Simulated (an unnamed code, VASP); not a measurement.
Co: VASP beside the unnamed code

INCAR

```
SYSTEM = Co
PREC = Accurate
ENCUT = 690
EDIFF = 1E-7
ISMEAR = 0
SIGMA = 0.1
LREAL = .FALSE.
LASPH = .TRUE.
NELM = 200
ALGO = Normal
ISIF = 3
LWAVE = .FALSE.
LCHARG = .FALSE.
ISPIN = 2
MAGMOM = 1.93 1.93
LORBIT = 11
LMAXMIX = 4
GGA = PE
IBRION = 2
NSW = 90
EDIFFG = -0.04
GGA_COMPAT = .FALSE.
NELMIN = 4
```

Contents of KPOINTS:

```
regular mesh
0
G
  8 8 8
  0 0 0
```

Contents of POSCAR:

```
Co
1.0
   -2.1687425347      2.1687425347      1.1830890865
    2.1687425347     -2.1687425347      1.1830890865
    2.1687425347      2.1687425347     -1.1830890865
Co
2
Direct
    0.0000000000      0.0000000000      0.0000000000
    0.7500000000      0.2500000000      0.5000000000
```

Input for the unnamed code:

```yaml
crystal:
  lattice:
    - [-2.1687425347, 2.1687425347, 1.1830890865]
    - [2.1687425347, -2.1687425347, 1.1830890865]
    - [2.1687425347, 2.1687425347, -1.1830890865]
  atoms:
    - { symbol: Co, position: [0.0, 0.0, 0.0], spin: 1.93 }
    - { symbol: Co, position: [0.75, 0.25, 0.5], spin: 1.93 }
basis:
  ecutwfc: 420
kpoints:
  mp_grid: { grid: [8, 8, 8] }
hamiltonian:
  xc: pbe
scf:
  occupations: { method: gaussian, width: 0.1 }
  lower_state_search: "off"
output:
  forces: true
  stress: true
  eigenvalues: true
  populations: true
magnetization:
  spin_polarized: true
relax:
  adjacent_minimum: "off"
  f_tol: 0.04
  max_steps: 70
  cell: { stress_tol: 0.4 }
```

Alike in both runs: task relaxation of cell and atoms; functional PBE; k mesh 8 × 8 × 8; occupations gaussian, width 0.1 eV; collinear spin.

```csv
,VASP,unnamed code
version,VASP 6.6.1,unnamed code
potentials or method,"VASP PAW PBE potentials, release 64 (Co_sv)","scalar-relativistic, plane waves, PAW"
plane-wave cutoff (eV),690,420
valence electrons in the cell,34,34
```

```tsv
	VASP	unnamed code	unnamed code less VASP
gap on the k mesh at the Fermi level, each at its own relaxed structure (eV)	none	none	-
net moment per atom (μB)	1.80	1.81	+0.012
size of the moment on the site where the two differ most (μB)	1.82	1.84	+0.025
relaxed volume (Å³/atom)	11.97	12.11	+0.137
relaxed length of the cell vector where the two differ most in proportion (Å)	3.385	3.401	+0.0163
```

Site moments also hang on the region over which each program counts them. A gap of «none» marks a metal or a gap that the smearing closes.

The k mesh is coarse, so the values compare programs but aren't converged.
